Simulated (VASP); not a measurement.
# MgSe (F-43m) in VASP: single point with PBEsol

Aim: the single point of MgSe with PBEsol.

All numbers are computed with VASP 6.6.1; they aren't measurements. Logs are shortened: lines on timing, memory, paths and dates and some standing lists are left out, and cuts for length are marked.

## (1) The cell of the first run

Symmetry: F-43m, No. 216, cubic system. Conventional cell: a = 5.910 Å, b = 5.910 Å, c = 5.910 Å, α = 90.00°, β = 90.00°, γ = 90.00°. Mg (site symmetry -43m) has 4 Se at 2.56 Å within 3.4 Å. Se (site symmetry -43m) has 4 Mg at 2.56 Å within 3.4 Å.

## (2) Single point, PBEsol

The input, INCAR:

```
  PREC = Accurate
  ENCUT = 600
  EDIFF = 1E-6
  ISMEAR = 0
  SIGMA = 0.02
  LREAL = False
  LASPH = True
  NELM = 120
  ALGO = Normal
  ISIF = 2
  LWAVE = False
  LCHARG = True
  GGA = PS
  LELF = True
  LVHAR = True
  NBANDS = 11
  GGA_COMPAT = False
```

The input, KPOINTS:

```
Automatic mesh
0
Gamma
  8 8 8
```

The input, POSCAR:

```
MgSe
1.0
    0.0000000000      2.9550000000      2.9550000000
    2.9550000000      0.0000000000      2.9550000000
    2.9550000000      2.9550000000      0.0000000000
Mg Se
1 1
Direct
    0.0000000000      0.0000000000      0.0000000000
    0.2500000000      0.2500000000      0.2500000000
```

Potentials or basis: VASP PAW PBE potentials, release 64 (Mg, Se).

On the command line:

```console
> cat potpaw_PBE.64/Mg/POTCAR potpaw_PBE.64/Se/POTCAR > POTCAR
> mpirun -np 1 vasp_std > vasp.out
```

OUTCAR:

```text
PREC = Accurate
   ENCUT = 600
   EDIFF = 1E-6
   ISMEAR = 0
   LREAL = False
   LASPH = True
   NELM = 120
   ISIF = 2
   GGA = PS

 ion  position               nearest neighbor table
   1  0.000  0.000  0.000-   2 2.56   2 2.56   2 2.56   2 2.56
   2  0.250  0.250  0.250-   1 2.56   1 2.56   1 2.56   1 2.56

  LATTYP: Found a face centered cubic cell.
 ALAT       =     5.9100000000

  Lattice vectors:

 A1 = (   0.0000000000,   2.9550000000,   2.9550000000)
 A2 = (   2.9550000000,   0.0000000000,   2.9550000000)
 A3 = (   2.9550000000,   2.9550000000,   0.0000000000)

Analysis of symmetry for initial positions (statically):
=====================================================================
 Subroutine PRICEL returns:
 Original cell was already a primitive cell.

 Routine SETGRP: Setting up the symmetry group for a
 face centered cubic supercell.

 Subroutine GETGRP returns: Found 24 space group operations
 (whereof 24 operations were pure point group operations)
 out of a pool of 48 trial point group operations.

The static configuration has the point symmetry T_d .

Analysis of symmetry for dynamics (positions and initial velocities):
=====================================================================
 Subroutine PRICEL returns:
 Original cell was already a primitive cell.

 Routine SETGRP: Setting up the symmetry group for a
 face centered cubic supercell.

 Subroutine GETGRP returns: Found 24 space group operations
 (whereof 24 operations were pure point group operations)
 out of a pool of 48 trial point group operations.

The dynamic configuration has the point symmetry T_d .

 Subroutine INISYM returns: Found 24 space group operations
 (whereof 24 operations are pure point group operations),
 and found     1 'primitive' translations

----------------------------------------------------------------------------------------

                                     Primitive cell

  volume of cell :      51.6063

  direct lattice vectors                    reciprocal lattice vectors
     0.000000000  2.955000000  2.955000000    -0.169204738  0.169204738  0.169204738
     2.955000000  0.000000000  2.955000000     0.169204738 -0.169204738  0.169204738
     2.955000000  2.955000000  0.000000000     0.169204738  0.169204738 -0.169204738

  length of vectors
     4.179001077  4.179001077  4.179001077     0.293071203  0.293071203  0.293071203

  position of ions in fractional coordinates (direct lattice)
     0.000000000  0.000000000  0.000000000
     0.250000000  0.250000000  0.250000000

  ion indices of the primitive-cell ions
   primitive index   ion index
                 1           1
                 2           2

----------------------------------------------------------------------------------------

 KPOINTS: Automatic mesh

Automatic generation of k-mesh.
 Grid dimensions read from file:
 generate k-points for:    8    8    8

 Generating k-lattice:

  Cartesian coordinates                     Fractional coordinates (reciprocal lattice)
    -0.021150592  0.021150592  0.021150592     0.125000000  0.000000000  0.000000000
     0.021150592 -0.021150592  0.021150592     0.000000000  0.125000000  0.000000000
     0.021150592  0.021150592 -0.021150592     0.000000000  0.000000000  0.125000000

  Length of vectors
     0.036633900  0.036633900  0.036633900

  Shift w.r.t. Gamma in fractional coordinates (k-lattice)
     0.000000000  0.000000000  0.000000000

 Subroutine IBZKPT returns following result:
 ===========================================

 Found     29 irreducible k-points:

 Following reciprocal coordinates:
            Coordinates               Weight
  0.000000  0.000000  0.000000      1.000000
  0.125000  0.000000  0.000000      8.000000
  0.250000  0.000000  0.000000      8.000000
  0.375000  0.000000  0.000000      8.000000
  0.500000  0.000000  0.000000      4.000000
  0.125000  0.125000  0.000000      6.000000
[... 16 lines left out ...]
  0.500000  0.250000  0.125000     48.000000
 -0.375000  0.250000  0.125000     24.000000
 [... further k-points ...]
   k-points           NKPTS =     29   k-points in BZ     NKDIM =     29   number of bands    NBANDS=     11
   number of dos      NEDOS =    301   number of ions     NIONS =      2
   total plane-waves  NPLWV =  46656
   dimension x,y,z NGX =    36 NGY =   36 NGZ =   36
   dimension x,y,z NGXF=    72 NGYF=   72 NGZF=   72
   ions per type =               1   1
   NGX,Y,Z   is equivalent  to a cutoff of  14.32, 14.32, 14.32 a.u.
   NGXF,Y,Z  is equivalent  to a cutoff of  28.64, 28.64, 28.64 a.u.
 SYSTEM =  unknown system
   PREC   = accura    normal or accurate (medium, high low for compatibility)
   ISTART =      0    job   : 0-new  1-cont  2-samecut
   ICHARG =      2    charge: 1-file 2-atom 10-const
   ISPIN  =      1    spin polarized calculation?
   LNONCOLLINEAR =      F non collinear calculations
   LSORBIT =      F    spin-orbit coupling
   LASPH  =      T    aspherical Exc in radial PAW
   ENCUT  =  600.0 eV  44.10 Ry    6.64 a.u.   8.35  8.35  8.35*2*pi/ulx,y,z
   NELM   =    120;   NELMIN=  2; NELMDL= -5     # of ELM steps
   EDIFF  = 0.1E-05   stopping-criterion for ELM
   LREAL  =      F    real-space projection
   EDIFFG = 0.1E-04   stopping-criterion for IOM
   NSW    =      0    number of steps for IOM
   IBRION =     -1    ionic relax: 0-MD 1-quasi-New 2-CG
   NFREE  =      0    steps in history (QN), initial steepest desc. (CG)
   ISIF   =      2    stress and relaxation
   ISYM   =      2    0-nonsym 1-usesym 2-fastsym
   POTIM  = 0.5000    time-step for ionic-motion
   TEBEG  =    0.0;   TEEND  =   0.0 temperature during run
   PSTRESS=    0.0 pullay stress
   NELECT =       8.0000    total number of electrons
   NUPDOWN=      -1.0000    fix difference up-down
   EMIN   =  10.00;   EMAX   =-10.00  energy-range for DOS
   EFERMI =   0.00;   METHOD = LEGACY
   ISMEAR =     0;   SIGMA  =   0.02  broadening in eV -4-tet -1-fermi 0-gaus
   EFERMI_NEDOS =   21; number of points for ismear=-14 and -15
   IALGO  =     38    algorithm
   IMIX   =      4    mixing-type and parameters
     AMIX     =   0.40;   BMIX     =  1.00
     AMIX_MAG =   1.60;   BMIX_MAG =  1.00
  volume/ion in A,a.u.               =      25.80       174.13
  Fermi-wavevector in a.u.,A,eV,Ry     =   0.879436  1.661892 10.522839  0.773407
  Thomas-Fermi vector in A             =   1.999659
   LORBIT       =      0    0 simple, 1 ext, 2 COOP (PROOUT), +10 PAW based schemes
   GGA     = PS    functional components
   LHFCALC =     F    Hartree Fock is set to
   AEXX    =    0.0000 exact exchange contribution
   IVDW    =     0    specifies the selected vdW correction
   LEPSILON=     F    determine dielectric tensor
   LRPA    =     F    only Hartree local field effects (RPA)
 non-spin polarized calculation
 Gauss-broadening in eV      SIGMA  =   0.02
  energy-cutoff  :      600.00
  volume of cell :       51.61
 maximum number of plane-waves:      1759
 NGX is ok and might be reduce to    36
   NGX = 17   NGY = 17   NGZ = 17

 number of electron       8.0000000 magnetization

 Free energy of the ion-electron system (eV)
  ---------------------------------------------------
  ext. energy  EPLUGINS =         0.00000000
  ---------------------------------------------------
  free energy    TOTEN  =        -8.00455634 eV

  energy without entropy =       -8.00455634  energy(sigma->0) =       -8.00455634

 E-fermi :   0.8279     XC(G=0):  -8.4250

 val. band max:        0.6903332642   @ k =   0.0000   0.0000   0.0000
 cond. band min:       3.2706189629   @ k =   0.0000   0.0000   0.0000
 fundamental gap:      2.5802856987
 Fermi energy:         0.8279411722

 k-point     1 :       0.0000    0.0000    0.0000
  band No.  band energies     occupation
      1     -10.9940      2.00000
      2       0.6903      2.00000
      3       0.6903      2.00000
      4       0.6903      2.00000
      5       3.2706      0.00000
      6       7.7938      0.00000
      7       7.7938      0.00000
      8       7.7938      0.00000
      9      10.9833      0.00000
     10      10.9833      0.00000
     11      12.3529      0.00000

 k-point     2 :       0.1250    0.0000    0.0000
  band No.  band energies     occupation
      1     -10.9177      2.00000
      2      -0.1138      2.00000
      3       0.6282      2.00000
      4       0.6282      2.00000
      5       4.0318      0.00000
      6       7.6261      0.00000
      7       7.9721      0.00000
      8       7.9721      0.00000
      9      10.4138      0.00000
     10      10.4138      0.00000
     11      12.2799      0.00000

 k-point     3 :       0.2500    0.0000    0.0000
  band No.  band energies     occupation
      1     -10.7216      2.00000
      2      -1.3499      2.00000
      3       0.4893      2.00000
      4       0.4893      2.00000
      5       4.8363      0.00000
      6       7.8409      0.00000
      7       8.0436      0.00000
      8       8.0436      0.00000
      9      10.3973      0.00000
     10      10.3973      0.00000
     11      11.4667      0.00000

 k-point     4 :       0.3750    0.0000    0.0000
  band No.  band energies     occupation
      1     -10.5047      2.00000
      2      -2.2769      2.00000
      3       0.3635      2.00000
      4       0.3635      2.00000
      5       4.9267      0.00000
      6       7.7297      0.00000
      7       7.7297      0.00000
      8       8.5546      0.00000
      9      11.5218      0.00000
     10      11.6724      0.00000
     11      11.6724      0.00000

 k-point     5 :       0.5000    0.0000    0.0000
  band No.  band energies     occupation
      1     -10.4075      2.00000
      2      -2.6209      2.00000
      3       0.3146      2.00000
      4       0.3146      2.00000
      5       4.8790      0.00000
      6       7.5718      0.00000
      7       7.5718      0.00000
      8       8.7713      0.00000
      9      12.2524      0.00000
     10      13.5288      0.00000
     11      13.5288      0.00000
[... 211 lines left out ...]
 k-point    21 :       0.5000    0.5000    0.0000
  band No.  band energies     occupation
      1     -10.2162      2.00000
      2      -2.3278      2.00000
      3      -0.4552      2.00000
      4      -0.4552      2.00000
      5       3.9608      0.00000
      6       5.5257      0.00000
      7      11.4548      0.00000
      8      11.9931      0.00000
      9      11.9931      0.00000
     10      14.3607      0.00000
     11      14.3607      0.00000

 k-point    22 :       0.3750    0.2500    0.1250
  band No.  band energies     occupation
      1     -10.5701      2.00000
      2      -1.5680      2.00000
      3      -0.2556      2.00000
      4       0.2571      2.00000
      5       5.7449      0.00000
      6       6.7708      0.00000
      7       7.5755      0.00000
      8       9.1046      0.00000
      9       9.7458      0.00000
     10      12.3258      0.00000
     11      13.9224      0.00000

 k-point    23 :       0.5000    0.2500    0.1250
  band No.  band energies     occupation
      1     -10.3906      2.00000
      2      -2.0676      2.00000
      3      -0.6351      2.00000
      4       0.0616      2.00000
      5       6.0032      0.00000
      6       6.6981      0.00000
      7       7.9150      0.00000
      8       9.0439      0.00000
      9      10.8142      0.00000
     10      12.9191      0.00000
     11      13.8573      0.00000

 k-point    24 :      -0.3750    0.2500    0.1250
  band No.  band energies     occupation
      1     -10.3115      2.00000
      2      -2.2791      2.00000
      3      -0.7491      2.00000
      4      -0.0413      2.00000
      5       6.0671      0.00000
      6       6.4428      0.00000
      7       8.7923      0.00000
      8       9.0025      0.00000
      9      10.9605      0.00000
     10      12.5740      0.00000
     11      14.1702      0.00000

 [... further k-points ...]

------------------------ aborting loop because EDIFF is reached ----------------------------------------

  FORCE on cell =-STRESS in cart. coord.  units (eV):
  Direction    XX          YY          ZZ          XY          YZ          ZX
  --------------------------------------------------------------------------------------
  -------------------------------------------------------------------------------------
  Total        0.2174100      0.2174100      0.2174100      0.0000000      0.0000000     -0.0000000
  in kB        6.7497499      6.7497499      6.7497499      0.0000000      0.0000000     -0.0000000
  external PRESSURE =       6.7497499 kB  Pullay stress =       0.0000000 kB

 VOLUME and BASIS-vectors are now :
 -----------------------------------------------------------------------------
  energy-cutoff  :      600.00
  volume of cell :       51.61
      direct lattice vectors                 reciprocal lattice vectors
     0.000000000  2.955000000  2.955000000    -0.169204738  0.169204738  0.169204738
     2.955000000  0.000000000  2.955000000     0.169204738 -0.169204738  0.169204738
     2.955000000  2.955000000  0.000000000     0.169204738  0.169204738 -0.169204738

 POSITION                                       TOTAL-FORCE (eV/Angst)
 -----------------------------------------------------------------------------------
      0.00000      0.00000      0.00000         0.000000      0.000000      0.000000
      1.47750      1.47750      1.47750        -0.000000     -0.000000     -0.000000
 -----------------------------------------------------------------------------------
    total drift:                                0.000000      0.000000      0.000000

  FREE ENERGIE OF THE ION-ELECTRON SYSTEM (eV)
  ---------------------------------------------------
  free  energy   TOTEN  =        -8.0045563388 eV

  energy  without entropy=       -8.0045563388  energy(sigma->0) =       -8.00455634
```

It took 38 s on 1 thread of Intel Xeon 8259CL, shared host; peak memory 0.21 GiB.

What came out:

- Free energy: -8.0046 eV
- Pressure: 0.7 GPa
- Band gap on the k mesh: 2.58 eV

Caveat: the PAW data sets were made with another functional, which shifts forces and pressure a little.
